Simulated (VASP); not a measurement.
# TiCo3 (Pm-3m) in VASP: a series of runs

Runs on TiCo3. Level: PBEsol. Tasks: single point.

Program: VASP 6.6.1. These are calculated values, not measurements. Logs are shortened: lines on timing, memory, paths and dates and some standing lists are left out, and cuts for length are marked.

## Step 1: The cell of the first run

Symmetry: Pm-3m, No. 221, cubic system. Conventional cell: a = 3.422 Å, b = 3.422 Å, c = 3.422 Å, α = 90.00°, β = 90.00°, γ = 90.00°. Ti (site symmetry m-3m) has 12 Co at 2.42 Å within 3.2 Å. Within 3.2 Å of Co (site symmetry 4/mmm) lie 4 Ti at 2.42 Å and 8 Co at 2.42 Å.

## Step 2: Single point, PBEsol (10.02 Å³/atom)

Input file INCAR:

```
  PREC = Accurate
  ENCUT = 520
  EDIFF = 1E-7
  ISMEAR = -1
  SIGMA = 0.05
  LREAL = F
  LASPH = T
  NELM = 100
  ALGO = Normal
  ISIF = 2
  LWAVE = F
  LCHARG = T
  GGA = PS
  LELF = T
  LVHAR = T
  NBANDS = 28
```

Input file KPOINTS:

```
Automatic mesh
0
Gamma
  10 10 10
```

Input file POSCAR:

```
TiCo3
1.0
    3.4220320619      0.0000000000      0.0000000000
    0.0000000000      3.4220320619      0.0000000000
    0.0000000000      0.0000000000      3.4220320619
Ti Co
1 3
Direct
    0.0000000000      0.0000000000      0.0000000000
    0.0000000000      0.5000000000      0.5000000000
    0.5000000000      0.0000000000      0.5000000000
    0.5000000000      0.5000000000      0.0000000000
```

Potentials or basis: VASP PAW PBE potentials, release 64 (Ti_sv, Co).

The run is started by

```console
> cat potpaw_PBE.64/Ti_sv/POTCAR potpaw_PBE.64/Co/POTCAR > POTCAR
> mpirun -np 1 vasp_std > vasp.out
```

OUTCAR:

```text
PREC = Accurate
   ENCUT = 520
   EDIFF = 1E-7
   ISMEAR = -1
   LREAL = F
   LASPH = T
   NELM = 100
   ISIF = 2
   GGA = PS

 ion  position               nearest neighbor table
   1  0.000  0.000  0.000-   2 2.42   3 2.42   4 2.42   2 2.42   3 2.42   2 2.42   4 2.42   2 2.42
                             3 2.42   4 2.42   3 2.42   4 2.42
   2  0.000  0.500  0.500-   1 2.42   3 2.42   4 2.42   1 2.42   4 2.42   1 2.42   3 2.42   1 2.42
                             3 2.42   4 2.42   4 2.42   3 2.42
   3  0.500  0.000  0.500-   1 2.42   2 2.42   4 2.42   1 2.42   4 2.42   2 2.42   4 2.42   4 2.42
                             1 2.42   2 2.42   1 2.42   2 2.42
   4  0.500  0.500  0.000-   1 2.42   2 2.42   3 2.42   2 2.42   3 2.42   1 2.42   3 2.42   3 2.42
                             1 2.42   2 2.42   2 2.42   1 2.42

  LATTYP: Found a simple cubic cell.
 ALAT       =     3.4220320619

  Lattice vectors:

 A1 = (   3.4220320619,   0.0000000000,   0.0000000000)
 A2 = (   0.0000000000,   3.4220320619,   0.0000000000)
 A3 = (   0.0000000000,   0.0000000000,   3.4220320619)

Analysis of symmetry for initial positions (statically):
=====================================================================
 Subroutine PRICEL returns:
 Original cell was already a primitive cell.

 Routine SETGRP: Setting up the symmetry group for a
 simple cubic supercell.

 Subroutine GETGRP returns: Found 48 space group operations
 (whereof 48 operations were pure point group operations)
 out of a pool of 48 trial point group operations.

The static configuration has the point symmetry O_h .

Analysis of symmetry for dynamics (positions and initial velocities):
=====================================================================
 Subroutine PRICEL returns:
 Original cell was already a primitive cell.

 Routine SETGRP: Setting up the symmetry group for a
 simple cubic supercell.

 Subroutine GETGRP returns: Found 48 space group operations
 (whereof 48 operations were pure point group operations)
 out of a pool of 48 trial point group operations.

The dynamic configuration has the point symmetry O_h .

 Subroutine INISYM returns: Found 48 space group operations
 (whereof 48 operations are pure point group operations),
 and found     1 'primitive' translations

----------------------------------------------------------------------------------------

                                     Primitive cell

  volume of cell :      40.0730

  direct lattice vectors                    reciprocal lattice vectors
     3.422032062  0.000000000  0.000000000     0.292224030  0.000000000  0.000000000
     0.000000000  3.422032062  0.000000000     0.000000000  0.292224030  0.000000000
     0.000000000  0.000000000  3.422032062     0.000000000  0.000000000  0.292224030

  length of vectors
     3.422032062  3.422032062  3.422032062     0.292224030  0.292224030  0.292224030

  position of ions in fractional coordinates (direct lattice)
     0.000000000  0.000000000  0.000000000
     0.000000000  0.500000000  0.500000000
     0.500000000  0.000000000  0.500000000
     0.500000000  0.500000000  0.000000000

  ion indices of the primitive-cell ions
   primitive index   ion index
                 1           1
                 2           2
                 3           3
                 4           4

----------------------------------------------------------------------------------------

 KPOINTS: Automatic mesh

Automatic generation of k-mesh.
 Grid dimensions read from file:
 generate k-points for:   10   10   10

 Generating k-lattice:

  Cartesian coordinates                     Fractional coordinates (reciprocal lattice)
     0.029222403  0.000000000  0.000000000     0.100000000  0.000000000  0.000000000
     0.000000000  0.029222403  0.000000000     0.000000000  0.100000000  0.000000000
     0.000000000  0.000000000  0.029222403     0.000000000  0.000000000  0.100000000

  Length of vectors
     0.029222403  0.029222403  0.029222403

  Shift w.r.t. Gamma in fractional coordinates (k-lattice)
     0.000000000  0.000000000  0.000000000

 Subroutine IBZKPT returns following result:
 ===========================================

 Found     56 irreducible k-points:

 Following reciprocal coordinates:
            Coordinates               Weight
  0.000000  0.000000  0.000000      1.000000
  0.100000  0.000000  0.000000      6.000000
  0.200000  0.000000  0.000000      6.000000
  0.300000  0.000000  0.000000      6.000000
  0.400000  0.000000  0.000000      6.000000
  0.500000  0.000000  0.000000      3.000000
[... 16 lines left out ...]
  0.200000  0.100000  0.100000     24.000000
  0.300000  0.100000  0.100000     24.000000
 [... further k-points ...]
   k-points           NKPTS =     56   k-points in BZ     NKDIM =     56   number of bands    NBANDS=     28
   number of dos      NEDOS =    301   number of ions     NIONS =      4
   total plane-waves  NPLWV =  21952
   dimension x,y,z NGX =    28 NGY =   28 NGZ =   28
   dimension x,y,z NGXF=    56 NGYF=   56 NGZF=   56
   ions per type =               1   3
   NGX,Y,Z   is equivalent  to a cutoff of  13.60, 13.60, 13.60 a.u.
   NGXF,Y,Z  is equivalent  to a cutoff of  27.21, 27.21, 27.21 a.u.
 SYSTEM =  unknown system
   PREC   = accura    normal or accurate (medium, high low for compatibility)
   ISTART =      0    job   : 0-new  1-cont  2-samecut
   ICHARG =      2    charge: 1-file 2-atom 10-const
   ISPIN  =      1    spin polarized calculation?
   LNONCOLLINEAR =      F non collinear calculations
   LSORBIT =      F    spin-orbit coupling
   LASPH  =      T    aspherical Exc in radial PAW
   ENCUT  =  520.0 eV  38.22 Ry    6.18 a.u.   6.36  6.36  6.36*2*pi/ulx,y,z
   NELM   =    100;   NELMIN=  2; NELMDL= -5     # of ELM steps
   EDIFF  = 0.1E-06   stopping-criterion for ELM
   LREAL  =      F    real-space projection
   EDIFFG = 0.1E-05   stopping-criterion for IOM
   NSW    =      0    number of steps for IOM
   IBRION =     -1    ionic relax: 0-MD 1-quasi-New 2-CG
   NFREE  =      0    steps in history (QN), initial steepest desc. (CG)
   ISIF   =      2    stress and relaxation
   ISYM   =      2    0-nonsym 1-usesym 2-fastsym
   POTIM  = 0.5000    time-step for ionic-motion
   TEBEG  =    0.0;   TEEND  =   0.0 temperature during run
   PSTRESS=    0.0 pullay stress
   NELECT =      39.0000    total number of electrons
   NUPDOWN=      -1.0000    fix difference up-down
   EMIN   =  10.00;   EMAX   =-10.00  energy-range for DOS
   EFERMI =   0.00;   METHOD = LEGACY
   ISMEAR =    -1;   SIGMA  =   0.05  broadening in eV -4-tet -1-fermi 0-gaus
   EFERMI_NEDOS =   21; number of points for ismear=-14 and -15
   IALGO  =     38    algorithm
   IMIX   =      4    mixing-type and parameters
     AMIX     =   0.40;   BMIX     =  1.00
     AMIX_MAG =   1.60;   BMIX_MAG =  1.00
  volume/ion in A,a.u.               =      10.02        67.61
  Fermi-wavevector in a.u.,A,eV,Ry     =   1.622354  3.065805 35.810977  2.632033
  Thomas-Fermi vector in A             =   2.715981
   LORBIT       =      0    0 simple, 1 ext, 2 COOP (PROOUT), +10 PAW based schemes
   GGA     = PS    functional components
   LHFCALC =     F    Hartree Fock is set to
   AEXX    =    0.0000 exact exchange contribution
   IVDW    =     0    specifies the selected vdW correction
   LEPSILON=     F    determine dielectric tensor
   LRPA    =     F    only Hartree local field effects (RPA)
 non-spin polarized calculation
  energy-cutoff  :      520.00
  volume of cell :       40.07
 maximum number of plane-waves:      1108
 NGX is ok and might be reduce to    28
   NGX = 13   NGY = 13   NGZ = 13

 number of electron      39.0000027 magnetization

 Free energy of the ion-electron system (eV)
  ---------------------------------------------------
  ext. energy  EPLUGINS =         0.00000000
  ---------------------------------------------------
  free energy    TOTEN  =       -32.46602805 eV

  energy without entropy =      -32.42949490  energy(sigma->0) =      -32.44776148

 E-fermi :  12.0510     XC(G=0): -14.2144

 val. band max:       12.0365263760   @ k =   0.2000   0.0000   0.0000
 cond. band min:      12.0569064561   @ k =   0.5000   0.1000   0.0000
 fundamental gap:      0.0203800801
 Fermi energy:        12.0510233913

 k-point     1 :       0.0000    0.0000    0.0000
  band No.  band energies     occupation
      1     -43.8365      2.00000
      2     -20.2299      2.00000
      3     -20.2299      2.00000
      4     -20.2299      2.00000
      5       3.4315      2.00000
      6       6.9586      2.00000
[... 20 lines left out ...]
     27      16.1509      0.00000
     28      16.1509      0.00000

 k-point     2 :       0.1000    0.0000    0.0000
  band No.  band energies     occupation
      1     -43.8356      2.00000
      2     -20.2412      2.00000
      3     -20.2306      2.00000
      4     -20.2306      2.00000
      5       3.5830      2.00000
      6       7.0355      2.00000
[... 20 lines left out ...]
     27      17.0307      0.00000
     28      17.0307      0.00000

 k-point     3 :       0.2000    0.0000    0.0000
  band No.  band energies     occupation
      1     -43.8331      2.00000
      2     -20.2707      2.00000
      3     -20.2325      2.00000
      4     -20.2325      2.00000
      5       4.0256      2.00000
      6       7.2157      2.00000
[... 20 lines left out ...]
     27      18.2612      0.00000
     28      18.2612      0.00000

 k-point     4 :       0.3000    0.0000    0.0000
  band No.  band energies     occupation
      1     -43.8301      2.00000
      2     -20.3069      2.00000
      3     -20.2348      2.00000
      4     -20.2348      2.00000
      5       4.7196      2.00000
      6       7.3364      2.00000
[... 578 lines left out ...]
     27      17.0394      0.00000
     28      17.5293      0.00000

 k-point    23 :       0.2000    0.1000    0.1000
  band No.  band energies     occupation
      1     -43.8315      2.00000
      2     -20.2714      2.00000
      3     -20.2443      2.00000
      4     -20.2405      2.00000
      5       4.3068      2.00000
      6       7.4075      2.00000
[... 20 lines left out ...]
     27      18.1444      0.00000
     28      18.2494      0.00000

 k-point    24 :       0.3000    0.1000    0.1000
  band No.  band energies     occupation
      1     -43.8287      2.00000
      2     -20.3050      2.00000
      3     -20.2464      2.00000
      4     -20.2419      2.00000
      5       4.9776      2.00000
      6       7.5393      2.00000
[... 20 lines left out ...]
     27      19.2625      0.00000
     28      19.3534      0.00000

 [... further k-points ...]

------------------------ aborting loop because EDIFF is reached ----------------------------------------

  FORCE on cell =-STRESS in cart. coord.  units (eV):
  Direction    XX          YY          ZZ          XY          YZ          ZX
  --------------------------------------------------------------------------------------
  -------------------------------------------------------------------------------------
  Total        6.3568578      6.3568578      6.3568578     -0.0000000     -0.0000000      0.0000000
  in kB      254.1562864    254.1562864    254.1562864     -0.0000000     -0.0000000      0.0000000
  external PRESSURE =     254.1562864 kB  Pullay stress =       0.0000000 kB

 VOLUME and BASIS-vectors are now :
 -----------------------------------------------------------------------------
  energy-cutoff  :      520.00
  volume of cell :       40.07
      direct lattice vectors                 reciprocal lattice vectors
     3.422032062  0.000000000  0.000000000     0.292224030  0.000000000  0.000000000
     0.000000000  3.422032062  0.000000000     0.000000000  0.292224030  0.000000000
     0.000000000  0.000000000  3.422032062     0.000000000  0.000000000  0.292224030

 POSITION                                       TOTAL-FORCE (eV/Angst)
 -----------------------------------------------------------------------------------
      0.00000      0.00000      0.00000         0.000000      0.000000      0.000000
      0.00000      1.71102      1.71102         0.000000      0.000000      0.000000
      1.71102      0.00000      1.71102         0.000000      0.000000      0.000000
      1.71102      1.71102      0.00000         0.000000      0.000000      0.000000
 -----------------------------------------------------------------------------------
    total drift:                                0.000000      0.000000      0.000000

  FREE ENERGIE OF THE ION-ELECTRON SYSTEM (eV)
  ---------------------------------------------------
  free  energy   TOTEN  =       -32.4660280509 eV

  energy  without entropy=      -32.4294949002  energy(sigma->0) =      -32.44776148
```

Run time: 1.7 min. Hardware: 1 thread of Intel Xeon 8259CL, shared host; peak memory 0.2 GiB.

Results:

| Item | Value |
| --- | --- |
| Free energy | -32.4660 eV |
| Pressure | 25.4 GPa |
| Band gap on the k mesh | zero (an odd number of electrons rules out a gap without spin polarisation) |

Caveat: the cell stands under pressure; the PAW data sets were made with another functional, which shifts forces and pressure a little; the run has no spin polarisation.

(Continued in part 2 of 2.)
